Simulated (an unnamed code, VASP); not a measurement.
**ZnS: VASP beside the unnamed code**

```
Zn S
1.0
     5.64464    0.17613    0.13948
    -0.17613   -5.88447   -0.06252
    -0.13948   -0.06252   -5.98411
Zn S
4 4
Direct
  0.02456 0.49370 0.39701
  0.41164 0.99148 0.53113
  0.47541 0.59427 0.01823
  0.03570 0.00552 0.99502
  0.74130 0.65761 0.72977
  0.33655 0.19407 0.76482
  0.24191 0.77465 0.32554
  0.73293 0.28869 0.23848
```

Change from the starting cell: all atoms moved at random (sigma 0.3 Å a component), cell strained at random (sigma 0.05).

Alike in both runs: task single point; functional PBE; k mesh 6 × 6 × 6; occupations gaussian, width 0.05 eV; no spin polarisation.

|  | VASP | unnamed code |
| --- | --- | --- |
| version | VASP 6.6.1 | unnamed code |
| potentials or method | VASP PAW PBE potentials, release 64 (Zn, S) | scalar-relativistic, plane waves, PAW |
| plane-wave cutoff (eV) | 520 | 420 |
| valence electrons in the cell | 72 | 72 |

```csv
,VASP,unnamed code,unnamed code less VASP
gap on the k mesh at the Fermi level (eV),0.47,0.47,-0.001
least direct gap on the mesh (eV),0.57,0.57,0.000
pressure (GPa),0.7,0.6,-0.09
"traceless stress, the component that is largest in VASP (GPa)",5.23,5.20,-0.037
rms of the force components (eV/Å),1.975,1.963,-0.0118
```

Atom by atom the forces differ by 0.016 eV/Å (rms over components). The functional is the same, so the differences come from potentials, cutoffs and numerics.

Run times:

- unnamed code: 43 s of wall time on 1 thread of an Intel Xeon 6975P-C (Granite Rapids), started by `dft run input.yaml --threads 1 --pin off --max-ram 2560MiB --backend cpu --events-out ev --progress --plain --runs-dir out`.

Each time is that of a single run on a host shared with other jobs, which can slow it. A run may also have computed things that aren't shown. The unnamed code was a development build.
